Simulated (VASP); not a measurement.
# Al2Au (Fm-3m) in VASP: a series of runs, part 2 of 2

VASP 6.6.1.

**3. Relaxation of cell and atoms, PBEsol**

Contents of INCAR:

```
SYSTEM = Al2Au
PREC = Accurate ; ENCUT = 500
EDIFF = 1E-7 ; ISMEAR = -1
SIGMA = 0.1 ; LREAL = .False.
LASPH = .True. ; NELM = 120
ALGO = Normal ; ISIF = 3
LWAVE = .False. ; LCHARG = .False.
GGA = PS ; IBRION = 2
NSW = 100 ; EDIFFG = -0.002
GGA_COMPAT = .False. ; NELMIN = 4
```

Contents of KPOINTS:

```
Automatic mesh
0
Gamma
  12 12 12
  0 0 0
```

Contents of POSCAR:

```
Al2Au
1.0
    3.0000000000      3.0000000000      0.0000000000
   -3.0000000000      3.0000000000      0.0000000000
    0.0000000000      3.0000000000      3.0000000000
Al Au
2 1
Direct
    0.2500000000      0.7500000000      0.5000000000
    0.7500000000      0.2500000000      0.5000000000
    0.0000000000      0.0000000000      0.0000000000
```

Potentials or basis: VASP PAW PBE potentials, release 64 (Al, Au).

Command:

```bash
$ cat potpaw_PBE.64/Al/POTCAR potpaw_PBE.64/Au/POTCAR > POTCAR
$ mpirun -np 1 vasp_std > vasp.out
```

OUTCAR:

```text
SYSTEM = Al2Au
   PREC = Accurate
   ENCUT = 500
   EDIFF = 1E-7
   ISMEAR = -1
   LREAL = .False.
   LASPH = .True.
   NELM = 120
   ISIF = 3
   GGA = PS
   IBRION = 2
   NSW = 100
   EDIFFG = -0.002
   NELMIN = 4

 ion  position               nearest neighbor table
   1  0.250  0.750  0.500-   3 2.60   3 2.60   3 2.60   3 2.60   2 3.00   2 3.00   2 3.00   2 3.00
                             2 3.00   2 3.00
   2  0.750  0.250  0.500-   3 2.60   3 2.60   3 2.60   3 2.60   1 3.00   1 3.00   1 3.00   1 3.00
                             1 3.00   1 3.00
   3  0.000  0.000  0.000-   2 2.60   1 2.60   1 2.60   2 2.60   1 2.60   2 2.60   2 2.60   1 2.60

  LATTYP: Found a face centered cubic cell.
 ALAT       =     6.0000000000

  Lattice vectors:

 A1 = (   0.0000000000,   3.0000000000,   3.0000000000)
 A2 = (   3.0000000000,   0.0000000000,   3.0000000000)
 A3 = (   3.0000000000,   3.0000000000,   0.0000000000)

Analysis of symmetry for initial positions (statically):
=====================================================================
 Subroutine PRICEL returns:
 Original cell was already a primitive cell.

 Routine SETGRP: Setting up the symmetry group for a
 face centered cubic supercell.

 Subroutine GETGRP returns: Found 48 space group operations
 (whereof 48 operations were pure point group operations)
 out of a pool of 48 trial point group operations.

The static configuration has the point symmetry O_h .

Analysis of symmetry for dynamics (positions and initial velocities):
=====================================================================
 Subroutine PRICEL returns:
 Original cell was already a primitive cell.

 Routine SETGRP: Setting up the symmetry group for a
 face centered cubic supercell.

 Subroutine GETGRP returns: Found 48 space group operations
 (whereof 48 operations were pure point group operations)
 out of a pool of 48 trial point group operations.

The dynamic configuration has the point symmetry O_h .

 Subroutine INISYM returns: Found 48 space group operations
 (whereof 48 operations are pure point group operations),
 and found     1 'primitive' translations

----------------------------------------------------------------------------------------

                                     Primitive cell

  volume of cell :      54.0000

  direct lattice vectors                    reciprocal lattice vectors
     3.000000000  3.000000000  0.000000000     0.166666667  0.166666667 -0.166666667
    -3.000000000  3.000000000  0.000000000    -0.166666667  0.166666667 -0.166666667
     0.000000000  3.000000000  3.000000000     0.000000000  0.000000000  0.333333333

  length of vectors
     4.242640687  4.242640687  4.242640687     0.288675135  0.288675135  0.333333333

  position of ions in fractional coordinates (direct lattice)
     0.250000000  0.750000000  0.500000000
     0.750000000  0.250000000  0.500000000
     0.000000000  0.000000000  0.000000000

  ion indices of the primitive-cell ions
   primitive index   ion index
                 1           1
                 2           2
                 3           3

----------------------------------------------------------------------------------------

 KPOINTS: Automatic mesh

Automatic generation of k-mesh.
[... 49 lines left out ...]
   number of dos      NEDOS =    301   number of ions     NIONS =      3
   total plane-waves  NPLWV =  32768
   dimension x,y,z NGX =    32 NGY =   32 NGZ =   32
   dimension x,y,z NGXF=    64 NGYF=   64 NGZF=   64
   ions per type =               2   1
   NGX,Y,Z   is equivalent  to a cutoff of  12.54, 12.54, 12.54 a.u.
   NGXF,Y,Z  is equivalent  to a cutoff of  25.08, 25.08, 25.08 a.u.
 SYSTEM =  Al2Au
   PREC   = accura    normal or accurate (medium, high low for compatibility)
   ISTART =      0    job   : 0-new  1-cont  2-samecut
   ICHARG =      2    charge: 1-file 2-atom 10-const
   ISPIN  =      1    spin polarized calculation?
   LNONCOLLINEAR =      F non collinear calculations
   LSORBIT =      F    spin-orbit coupling
   LASPH  =      T    aspherical Exc in radial PAW
   ENCUT  =  500.0 eV  36.75 Ry    6.06 a.u.   7.74  7.74  7.74*2*pi/ulx,y,z
   NELM   =    120;   NELMIN=  4; NELMDL= -5     # of ELM steps
   EDIFF  = 0.1E-06   stopping-criterion for ELM
   LREAL  =      F    real-space projection
   EDIFFG = -.2E-02   stopping-criterion for IOM
   NSW    =    100    number of steps for IOM
   IBRION =      2    ionic relax: 0-MD 1-quasi-New 2-CG
   NFREE  =      1    steps in history (QN), initial steepest desc. (CG)
   ISIF   =      3    stress and relaxation
   ISYM   =      2    0-nonsym 1-usesym 2-fastsym
   POTIM  = 0.5000    time-step for ionic-motion
   TEBEG  =    0.0;   TEEND  =   0.0 temperature during run
   PSTRESS=    0.0 pullay stress
   NELECT =      17.0000    total number of electrons
   NUPDOWN=      -1.0000    fix difference up-down
   EMIN   =  10.00;   EMAX   =-10.00  energy-range for DOS
   EFERMI =   0.00;   METHOD = LEGACY
   ISMEAR =    -1;   SIGMA  =   0.10  broadening in eV -4-tet -1-fermi 0-gaus
   EFERMI_NEDOS =   21; number of points for ismear=-14 and -15
   IALGO  =     38    algorithm
   IMIX   =      4    mixing-type and parameters
     AMIX     =   0.40;   BMIX     =  1.00
     AMIX_MAG =   1.60;   BMIX_MAG =  1.00
  volume/ion in A,a.u.               =      18.00       121.47
  Fermi-wavevector in a.u.,A,eV,Ry     =   1.113679  2.104547 16.875035  1.240280
  Thomas-Fermi vector in A             =   2.250266
   LORBIT       =      0    0 simple, 1 ext, 2 COOP (PROOUT), +10 PAW based schemes
   GGA     = PS    functional components
   LHFCALC =     F    Hartree Fock is set to
   AEXX    =    0.0000 exact exchange contribution
   IVDW    =     0    specifies the selected vdW correction
   LEPSILON=     F    determine dielectric tensor
   LRPA    =     F    only Hartree local field effects (RPA)
 conjugate gradient relaxation of ions
 non-spin polarized calculation
  energy-cutoff  :      500.00
  volume of cell :       54.00
 maximum number of plane-waves:      1391
   NGX = 15   NGY = 15   NGZ = 15

 number of electron      17.0000001 magnetization

 Free energy of the ion-electron system (eV)
  ---------------------------------------------------
  ext. energy  EPLUGINS =         0.00000000
  ---------------------------------------------------
  free energy    TOTEN  =       -13.49100348 eV

  energy without entropy =      -13.46112474  energy(sigma->0) =      -13.47606411

 E-fermi :   7.7072     XC(G=0): -10.6394

 val. band max:        7.6786643608   @ k =   0.1667   0.1667   0.0833
 cond. band min:       7.7184694256   @ k =   0.2500   0.0833   0.0000
 fundamental gap:      0.0398050648
 Fermi energy:         7.7071511454

 k-point     1 :       0.0000    0.0000    0.0000
  band No.  band energies     occupation
      1      -2.8741      2.00000
      2       1.0838      2.00000
      3       1.0838      2.00000
      4       1.0838      2.00000
      5       2.0448      2.00000
      6       2.0448      2.00000
      7       9.9638      0.00000
      8      10.6141      0.00000
      9      10.6141      0.00000
     10      10.6141      0.00000
     11      11.6185      0.00000
     12      11.6185      0.00000
[... 331 lines left out ...]
 k-point    24 :      -0.4167    0.1667    0.0000
  band No.  band energies     occupation
      1      -1.0403      2.00000
      2       0.7226      2.00000
      3       1.3791      2.00000
      4       1.4369      2.00000
      5       2.0145      2.00000
      6       2.2030      2.00000
      7       3.7865      2.00000
      8       6.9744      1.99869
      9       7.2433      1.98084
     10       9.9386      0.00000
     11      12.6259      0.00000
     12      12.8079      0.00000

 [... further k-points ...]

------------------------ aborting loop because EDIFF is reached ----------------------------------------

  FORCE on cell =-STRESS in cart. coord.  units (eV):
  Direction    XX          YY          ZZ          XY          YZ          ZX
  --------------------------------------------------------------------------------------
  -------------------------------------------------------------------------------------
  Total        0.0048554      0.0048554      0.0048554     -0.0000000      0.0000000     -0.0000000
  in kB        0.1440588      0.1440588      0.1440588     -0.0000000      0.0000000     -0.0000000
  external PRESSURE =       0.1440588 kB  Pullay stress =       0.0000000 kB

 VOLUME and BASIS-vectors are now :
 -----------------------------------------------------------------------------
  energy-cutoff  :      500.00
  volume of cell :       54.00
      direct lattice vectors                 reciprocal lattice vectors
     3.000000000  3.000000000  0.000000000     0.166666667  0.166666667 -0.166666667
    -3.000000000  3.000000000  0.000000000    -0.166666667  0.166666667 -0.166666667
     0.000000000  3.000000000  3.000000000     0.000000000  0.000000000  0.333333333

 POSITION                                       TOTAL-FORCE (eV/Angst)
 -----------------------------------------------------------------------------------
     -1.50000      4.50000      1.50000        -0.000000      0.000000      0.000000
      1.50000      4.50000      1.50000         0.000000     -0.000000      0.000000
      0.00000      0.00000      0.00000        -0.000000     -0.000000      0.000000
 -----------------------------------------------------------------------------------
    total drift:                               -0.000000     -0.000000      0.000000

  FREE ENERGIE OF THE ION-ELECTRON SYSTEM (eV)
  ---------------------------------------------------
  free  energy   TOTEN  =       -13.4910034783 eV

  energy  without entropy=      -13.4611247446  energy(sigma->0) =      -13.47606411

 reached required accuracy - stopping structural energy minimisation
```

OSZICAR:

```text
N       E                     dE             d eps       ncg     rms          rms(c)
DAV:   1     0.559003333511E+02    0.55900E+02   -0.69018E+03  1768   0.113E+03
DAV:   2    -0.129025763332E+02   -0.68803E+02   -0.63800E+02  1988   0.197E+02
DAV:   3    -0.148644564993E+02   -0.19619E+01   -0.19157E+01  2132   0.322E+01
DAV:   4    -0.148810500875E+02   -0.16594E-01   -0.16581E-01  2088   0.346E+00
DAV:   5    -0.148812957738E+02   -0.24569E-03   -0.24566E-03  2112   0.451E-01    0.933E+00
DAV:   6    -0.136137791518E+02    0.12675E+01   -0.69569E+00  1960   0.294E+01    0.396E+00
DAV:   7    -0.135278019776E+02    0.85977E-01   -0.32223E-01  1856   0.674E+00    0.179E+00
DAV:   8    -0.134927323171E+02    0.35070E-01   -0.28543E-02  2044   0.124E+00    0.422E-01
DAV:   9    -0.134909490878E+02    0.17832E-02   -0.38933E-03  2016   0.733E-01    0.200E-01
DAV:  10    -0.134910110188E+02   -0.61931E-04   -0.17402E-04  1968   0.121E-01    0.387E-02
DAV:  11    -0.134910035395E+02    0.74793E-05   -0.92408E-06  2116   0.271E-02    0.131E-02
DAV:  12    -0.134910034783E+02    0.61234E-07   -0.95819E-07  1924   0.829E-03
   1 F= -.13491003E+02 E0= -.13476064E+02  d E =-.134910E+02
```

CONTCAR:

```text
Al2Au
   1.00000000000000
     3.0000000000000000    3.0000000000000000    0.0000000000000000
    -3.0000000000000000    3.0000000000000000    0.0000000000000000
     0.0000000000000000    3.0000000000000000    3.0000000000000000
  Al              Au
     2     1
Direct
     0.2500000000000000    0.7500000000000000    0.5000000000000000
     0.7500000000000000    0.2500000000000000    0.5000000000000000
     0.0000000000000000    0.0000000000000000    0.0000000000000000

  0.00000000E+00  0.00000000E+00  0.00000000E+00
  0.00000000E+00  0.00000000E+00  0.00000000E+00
  0.00000000E+00  0.00000000E+00  0.00000000E+00
```

Run time: 33 s. Hardware: 1 thread of Intel Xeon (Emerald Rapids), shared host; peak memory 0.2 GiB.

What came out:

```yaml
Free_energy: -13.4910 eV
Pressure_after_relaxing: 0.0 GPa
Band_gap_on_the_k_mesh: zero (an odd number of electrons rules out a gap without spin polarisation)
```

Final structure:
```cif
data_structure
_symmetry_space_group_name_H-M 'P 1'
_symmetry_Int_Tables_number 1
_cell_length_a 4.2426
_cell_length_b 4.2426
_cell_length_c 4.2426
_cell_angle_alpha 60.000
_cell_angle_beta 60.000
_cell_angle_gamma 90.000
_cell_volume 54.00
loop_
_atom_site_label
_atom_site_type_symbol
_atom_site_fract_x
_atom_site_fract_y
_atom_site_fract_z
_atom_site_occupancy
Al1 Al 0.25000 0.75000 0.50000 1
Al2 Al 0.75000 0.25000 0.50000 1
Au1 Au 0.00000 0.00000 0.00000 1
```

Caveat: the relaxation stopped at its first step, so nothing moved; the PAW data sets were made with another functional, which shifts forces and pressure a little; spin-orbit coupling is left out, which moves the levels of the heavy elements.

The gap in the log of VASP goes by the Fermi energy; the results here count the filled bands.